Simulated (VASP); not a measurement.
Here is a VASP 6.6.1 calculation.

File INCAR:

```
SYSTEM = CsPbCl3
PREC = Accurate ; ENCUT = 600
EDIFF = 1E-7 ; ISMEAR = -1
SIGMA = 0.05 ; LREAL = .False.
LASPH = .True. ; NELM = 80
ALGO = Normal ; ISIF = 3
LWAVE = .False. ; LCHARG = .False.
GGA = PS ; IBRION = 2
NSW = 60 ; EDIFFG = -0.01
PSTRESS = 50.0
```

The input KPOINTS:

```
Automatic mesh
0
Gamma
  5 5 5
  0 0 0
```

Contents of POSCAR:

```
CsPbCl3
1.0
    5.6050000000      0.0000000000      0.0000000000
    0.0000000000      5.6050000000      0.0000000000
    0.0000000000      0.0000000000      5.6050000000
Pb Cs Cl
1 1 3
Direct
    0.5000000000      0.5000000000      0.5000000000
    0.0000000000      0.0000000000      0.0000000000
    0.5000000000      0.0000000000      0.5000000000
    0.0000000000      0.5000000000      0.5000000000
    0.5000000000      0.5000000000      0.0000000000
```

Potentials or basis: VASP PAW PBE potentials, release 64 (Pb_d, Cs_sv, Cl).

Run with:

```sh
$ cat potpaw_PBE.64/Pb_d/POTCAR potpaw_PBE.64/Cs_sv/POTCAR potpaw_PBE.64/Cl/POTCAR > POTCAR
$ mpirun -np 1 vasp_std > vasp.out
```

Estimate the band gap on the k mesh.

2.49 eV.

Estimate the relaxed cell.

a = 5.353 Å, b = 5.353 Å, c = 5.353 Å, α = 90.00°, β = 90.00°, γ = 90.00°.

Estimate the relaxed volume.

30.69 Å³/atom.

Estimate the space group after relaxing (to 0.1 Å).

Pm-3m (No. 221).

The path:
| step | energy change (eV) | largest force (eV/Å) | pressure (GPa) | volume (Å³) |
| --- | --- | --- | --- | --- |
| 1 | 0.0000 | 0.0000 | 0.15 | 176.09 |
| 2 | 0.4326 | 0.0000 | 6.03 | 150.27 |
| 3 | 0.3239 | 0.0000 | 5.02 | 153.43 |

Caveat: the cell is relaxed towards a set pressure, so the run minimises the enthalpy, not the energy; the PAW data sets were made with another functional, which shifts forces and pressure a little; spin-orbit coupling is left out, which moves the levels of the heavy elements; an odd mesh through Γ misses points on the zone boundary, where band edges can lie.

Timing: the PBEsol cell relaxation behind this (5 atoms in its input) took 4.4 min of wall time on one MPI rank of AMD EPYC 7R43 (Zen 3). The host was shared with other jobs.
